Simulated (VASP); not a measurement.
Input of a VASP 6.6.1 run:

The input INCAR:

```
SYSTEM = GaSb
  PREC = Accurate
  ENCUT = 500
  EDIFF = 1E-7
  ISMEAR = 0
  SIGMA = 0.1
  LREAL = .False.
  LASPH = .True.
  NELM = 120
  ALGO = Normal
  ISIF = 3
  LWAVE = .False.
  LCHARG = .False.
  GGA = CA
  IBRION = 2
  NSW = 100
  EDIFFG = -0.002
  GGA_COMPAT = .False.
  NELMIN = 4
```

Contents of KPOINTS:

```
Automatic mesh
0
Gamma
  12 12 12
  0 0 0
```

The input POSCAR:

```
GaSb
1.0
    0.0000000000      3.0686043200      3.0686043200
    3.0686043200      0.0000000000      3.0686043200
    3.0686043200      3.0686043200      0.0000000000
Ga Sb
1 1
Direct
    0.0000000000      0.0000000000      0.0000000000
    0.2500000000      0.2500000000      0.2500000000
```

Potentials or basis: VASP PAW LDA potentials, release 64 (Ga_d, Sb).

Command:

```sh
$ cat potpaw_LDA.64/Ga_d/POTCAR potpaw_LDA.64/Sb/POTCAR > POTCAR
$ mpirun -np 1 vasp_std > vasp.out
```

Question: What does it give for the space group after relaxing (to 0.1 Å)?

Answer: F-43m (No. 216).

Question: Estimate the relaxed cell.

Answer: a = 4.283 Å, b = 4.283 Å, c = 4.283 Å, α = 60.00°, β = 60.00°, γ = 60.00°.

Question: Estimate the band gap on the k mesh.

Answer: 0.09 eV.

Final structure:
```
Ga Sb
1.0
     0.00000    3.02824    3.02824
     3.02824    0.00000    3.02824
     3.02824    3.02824    0.00000
Ga Sb
1 1
Cartesian
  0.0000 0.0000 0.0000
  1.5141 1.5141 1.5141
```

Caveat: semilocal functionals underestimate gaps, and a narrow one can read as zero; spin-orbit coupling is left out, which moves the levels of the heavy elements. A k mesh can miss the band edges.

Timing: the LDA cell relaxation behind this (2 atoms in its input) took 52 s on one MPI rank of Intel Xeon (Emerald Rapids). The host was shared, so the time is rough.
